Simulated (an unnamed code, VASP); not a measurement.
# Two plane-wave programs on SrCl2

```
Sr Cl
1.0
     3.65497    3.65497    0.00000
    -3.65497    3.65497    0.00000
     0.00000    0.00000    7.30994
Sr Cl
2 4
Direct
  0.00000 0.00000 0.00000
  0.50000 0.50000 0.50000
  0.00000 0.50000 0.75000
  0.50000 0.00000 0.75000
  0.50000 0.00000 0.25000
  0.00000 0.50000 0.25000
```

Change from the starting cell: equal strain along all axes, cell held, atoms relaxed: +4.5 %.

Alike in both runs: task single point; functional r2SCAN; k mesh 6 × 6 × 4; occupations gaussian, width 0.02 eV; no spin polarisation.

|  | VASP | unnamed code |
| --- | --- | --- |
| version | VASP 6.6.1 | unnamed code |
| potentials or method | VASP PAW PBE potentials, release 64 (Sr_sv, Cl) | scalar-relativistic, plane waves, PAW |
| plane-wave cutoff (eV) | 520 | 500 |
| valence electrons in the cell | 48 | 48 |

|  | VASP | unnamed code | unnamed code less VASP |
| --- | --- | --- | --- |
| gap on the k mesh at the Fermi level (eV) | 5.46 | 5.46 | -0.002 |
| least direct gap on the mesh (eV) | 5.46 | 5.46 | -0.002 |
| pressure (GPa) | -3.7 | -3.7 | -0.01 |

VASP's potentials were made for PBE, not for r2SCAN. The functional is the same, so the differences come from potentials, cutoffs and numerics.

Run times:

|  | VASP | unnamed code |
| --- | --- | --- |
| wall time | not given | 17 s |
| run on | 1 core | 1 thread |
| processor | Intel Xeon Platinum 8259CL (Skylake/Cascade Lake) | Arm Neoverse V2 |
| launch command | `mpirun -np 1 vasp_std > vasp.out` | `dft run input.yaml --threads 1 --pin off --max-ram 2560MiB --backend cpu --events-out ev --progress --plain --runs-dir out` |

Each run was timed once on a host shared with other jobs, which can slow it. A run may also have computed things that aren't shown. The unnamed code was a development build.
